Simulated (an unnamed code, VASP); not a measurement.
# One calculation of MoSeS, two programs

File INCAR:

```
ALGO     = Normal         # electronic algorithm
DIPOL    = 0.5 0.5 0.361
EDIFF    = 1E-6           # SCF threshold, eV
ENCUT    = 400            # plane-wave cutoff, eV
GGA      = PS             # functional
GGA_COMPAT= F            
IDIPOL   = 3            
ISIF     = 2              # what is computed and relaxed
ISMEAR   = 0              # smearing method
IVDW     = 13             # dispersion correction
LASPH    = T              # aspherical terms in the spheres
LCHARG   = F              # write CHGCAR
LDIPOL   = T            
LREAL    = F              # projectors in reciprocal space
LWAVE    = F              # write WAVECAR
NBANDS   = 20             # bands
NELM     = 120            # most SCF steps
NELMDL   = -8           
PREC     = Accurate       # precision mode
SIGMA    = 0.04           # smearing width, eV
```

The input KPOINTS:

```
k-points
0
Gamma
  12 12 1
```

Contents of POSCAR:

```
MoSeS
1.0
    3.1874516748      0.0000000000      0.0000000000
   -1.5937258374      2.7604141237      0.0000000000
    0.0000000000      0.0000000000     24.6000000000
S Mo Se
1 1 1
Direct
    0.6666666667      0.3333333333      0.2962687883
    0.3333333333      0.6666666667      0.3583472753
    0.6666666667      0.3333333333      0.4274633996
```

Input for the unnamed code:

```yaml
crystal:
  lattice:
    - [3.1874516748, 0.0, 0.0]
    - [-1.5937258374, 2.7604141237, 0.0]
    - [0.0, 0.0, 24.6]
  atoms:
    - { symbol: S, position: [0.6666666667, 0.3333333333, 0.2962687883] }
    - { symbol: Mo, position: [0.3333333333, 0.6666666667, 0.3583472753] }
    - { symbol: Se, position: [0.6666666667, 0.3333333333, 0.4274633996] }
basis:
  ecutwfc: 420
kpoints:
  mp_grid: { grid: [12, 12, 1] }
hamiltonian:
  xc: pbesol
  dispersion: d4
  pseudopotentials: { kind: paw, paw: { folder: soft_1 } }
scf:
  occupations: { method: gaussian, width: 0.04 }
  n_extra_bands: 7
  max_iter: 160
output:
  forces: true
  eigenvalues: true
efield:
  axis: 3
  dipole_correction: true
```

Alike in both runs: task single point; functional PBEsol; dispersion D4; k mesh 12 × 12 × 1; occupations gaussian, width 0.04 eV; no spin polarisation.

|  | VASP | unnamed code |
| --- | --- | --- |
| version | VASP 6.6.1 | unnamed code |
| potentials or method | VASP PAW PBE potentials, release 64 (S, Mo_sv, Se), cutoff 400 eV | scalar-relativistic, plane waves, PAW |
| valence electrons in the cell | 26 | 36 |

|  | VASP | unnamed code | unnamed code less VASP |
| --- | --- | --- | --- |
| gap on the k mesh at the Fermi level (eV) | 1.74 | 1.74 | -0.003 |
| least direct gap on the mesh (eV) | 1.76 | 1.75 | -0.002 |
| rms of the force components (eV/Å) | 0.023 | 0.002 | -0.0212 |

VASP's potentials were made for PBE, not for PBEsol, and the unnamed code warns of the same on its side. Atom by atom the forces differ by 0.022 eV/Å (rms over components). VASP's potentials hold 26 valence electrons a cell and the unnamed code's 36, so a difference there can come from the potentials and not from the codes.

How long it took:

|  | unnamed code | VASP |
| --- | --- | --- |
| wall time | 5.6 s | not given |
| run on | 2 threads | 1 core |
| processor | AMD EPYC 7R32 (Zen 2) | Intel Xeon 6975P-C (Granite Rapids) |
| launch command | `dft run input.yaml --threads 2 --pin off --max-ram 5120MiB --backend cpu --events-out ev --progress --plain --runs-dir out` | `mpirun -np 1 vasp_std > vasp.out` |

Each run was timed once on a shared host, so it is rough. A time includes anything else that the run computed. The unnamed code was a development build. These times show the scale of the cost.
